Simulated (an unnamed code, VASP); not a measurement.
MgO2 in VASP and in the unnamed code

```
CELL_PARAMETERS angstrom
1.65290 0.95430 3.59880
-1.65290 0.95430 3.59880
0.00000 -1.90861 3.59880
ATOMIC_POSITIONS crystal
Mg 0.00000 0.00000 0.00000
O 0.42879 0.42879 0.42879
O 0.57121 0.57121 0.57121
```

Change from the starting cell: strain +0.030 along x and y, +0.030 along z, atoms carried along.

Alike in both runs: task single point; functional PBEsol; k mesh 12 × 12 × 12; occupations gaussian, width 0.05 eV; no spin polarisation.

|  | VASP | unnamed code |
| --- | --- | --- |
| version | VASP 6.6.1 | unnamed code |
| potentials or method | VASP PAW PBE potentials, release 64 (Mg, O) | scalar-relativistic, plane waves, PAW |
| plane-wave cutoff (eV) | 520 | 420 |
| valence electrons in the cell | 14 | 22 |

The unnamed code gave:

- gap on the k mesh at the Fermi level (eV): 1.73
- least direct gap on the mesh (eV): 1.73
- pressure (GPa): -13.6
- traceless stress, the component that is largest in VASP (GPa): -5.80
- rms of the force components (eV/Å): 0.307

**Question.** What did VASP give for the same quantities?

**Answer.** gap on the k mesh at the Fermi level (eV): 1.71; least direct gap on the mesh (eV): 1.71; pressure (GPa): -13.9; traceless stress, the component that is largest in VASP (GPa): -5.05; rms of the force components (eV/Å): 0.242.

VASP's potentials were made for PBE, not for PBEsol. Atom by atom the forces differ by 0.065 eV/Å (rms over components). With one functional, cell and mesh, what is left measures potentials, basis and numerics. VASP's potentials hold 14 valence electrons a cell and the unnamed code's 22, so a difference there can come from the potentials and not from the codes.

Cost of the runs:

|  | VASP | unnamed code |
| --- | --- | --- |
| wall time | not given | 4.3 s |
| run on | 1 core | 1 thread |
| processor | Intel Xeon Platinum 8488C (Sapphire Rapids) | Arm Neoverse V2 |
| launch command | `mpirun -np 1 vasp_std > vasp.out` | `dft run input.yaml --threads 1 --pin off --max-ram 2560MiB --backend cpu --events-out ev --progress --plain --runs-dir out` |

Each time is that of a single run on a shared host, so it is rough. A run may also have computed things that aren't shown. The unnamed code was a development build.
